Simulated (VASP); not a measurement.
Set up this calculation in VASP 6.6.1, as the native input.

```
Task                   : single point
Functional             : PBEsol
Potentials or basis    : VASP PAW PBE potentials, release 64 (Fe_sv, O)
Cutoff                 : 600 eV
k mesh                 : 11 × 11 × 11
Occupations            : fermi-dirac, width 0.05 eV
Spin                   : no spin polarisation
Dipole correction      : no
Second run             : valence_matched
Further INCAR settings : ALGO = Normal; EDIFF = 1e-06; NBANDS = 18
```

The structure of FeO (Wuestite) lies in POSCAR:

```
FeO
1.0
    1.5188209023      0.8768916568      2.5195772846
   -1.5188209023      0.8768916568      2.5195772846
    0.0000000000     -1.7537833136      2.5195772846
Fe O
1 1
Direct
    0.0000000000      0.0000000000      0.0000000000
    0.5000000000      0.5000000000      0.5000000000
```

The input as run:

INCAR

```
PREC     = Accurate       # precision mode
ENCUT    = 600            # plane-wave cutoff, eV
EDIFF    = 1E-6           # SCF threshold, eV
ISMEAR   = -1             # smearing method
SIGMA    = 0.05           # smearing width, eV
LREAL    = F              # projectors in reciprocal space
LASPH    = T              # aspherical terms in the spheres
NELM     = 120            # most SCF steps
ALGO     = Normal         # electronic algorithm
ISIF     = 2              # what is computed and relaxed
LWAVE    = F              # write WAVECAR
LCHARG   = T              # write CHGCAR
GGA      = PS             # functional
LELF     = T              # ELF
LVHAR    = T            
NBANDS   = 18             # bands
GGA_COMPAT= F
```

KPOINTS

```
Automatic mesh
0
Gamma
  11 11 11
```

Potentials or basis: VASP PAW PBE potentials, release 64 (Fe_sv, O).

Launch:

```sh
$ cat potpaw_PBE.64/Fe_sv/POTCAR potpaw_PBE.64/O/POTCAR > POTCAR
$ mpirun -np 1 vasp_std > vasp.out
```

Results of the run:

The pressure is -36.7 GPa and the band gap on the k mesh is zero (band 11 reaches 8.93 eV, above the bottom of band 12 at 7.98 eV).

Caveat: the PAW data sets were made with another functional, which shifts forces and pressure a little; the run has no spin polarisation; semilocal functionals often make such compounds metallic where correlation or magnetic order opens a gap, which also shifts bond lengths.

It took 40 s on 1 thread of Intel(R) Xeon(R) 6975P-C (Granite Rapids) (shared host), peak memory 0.2 GiB.
